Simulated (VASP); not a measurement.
A run of VASP 6.6.1 is set up as follows.

INCAR

```
SYSTEM = Eu
ALGO = Normal ; EDIFF = 1E-6
EDIFFG = -0.005 ; ENCUT = 600
GGA = PE ; IBRION = 2
ISIF = 3 ; ISMEAR = -1
ISPIN = 2 ; LASPH = .TRUE.
LCHARG = .FALSE. ; LMAXMIX = 6
LORBIT = 11 ; LREAL = .FALSE.
LWAVE = .FALSE. ; MAGMOM = 7
NELM = 150 ; NSW = 60
PREC = Accurate ; SIGMA = 0.05
```

KPOINTS

```
k-points
0
G
  14 14 14
  0 0 0
```

Contents of POSCAR:

```
Eu
1.0
   -2.1939572467      2.1939572467      2.1939572467
    2.1939572467     -2.1939572467      2.1939572467
    2.1939572467      2.1939572467     -2.1939572467
Eu
1
Direct
    0.0000000000      0.0000000000      0.0000000000
```

Potentials or basis: VASP PAW PBE potentials, release 64 (Eu).

Run with:

```console
$ cat potpaw_PBE.64/Eu/POTCAR > POTCAR
$ mpirun -np 1 vasp_std > vasp.out
```

Question: Estimate the site moments.

Answer: Eu +6.66 μB.

Question: Estimate the net moment.

Answer: 7.25 μB per cell.

Question: Estimate the relaxed volume.

Answer: 41.47 Å³/atom.

Final structure:
```
Eu
1.0
    -2.18046    2.18046    2.18046
     2.18046   -2.18046    2.18046
     2.18046    2.18046   -2.18046
Eu
1
Direct
  0.00000 0.00000 0.00000
```

Caveat: semilocal functionals describe open f shells poorly, which spoils levels, moments and volumes. The state reached can hang on the start; a lower one may exist.

Timing: the PBE cell relaxation behind this took 25 min (wall time) on one MPI rank of Intel Xeon 6975P-C (Granite Rapids). The host was shared with other jobs.
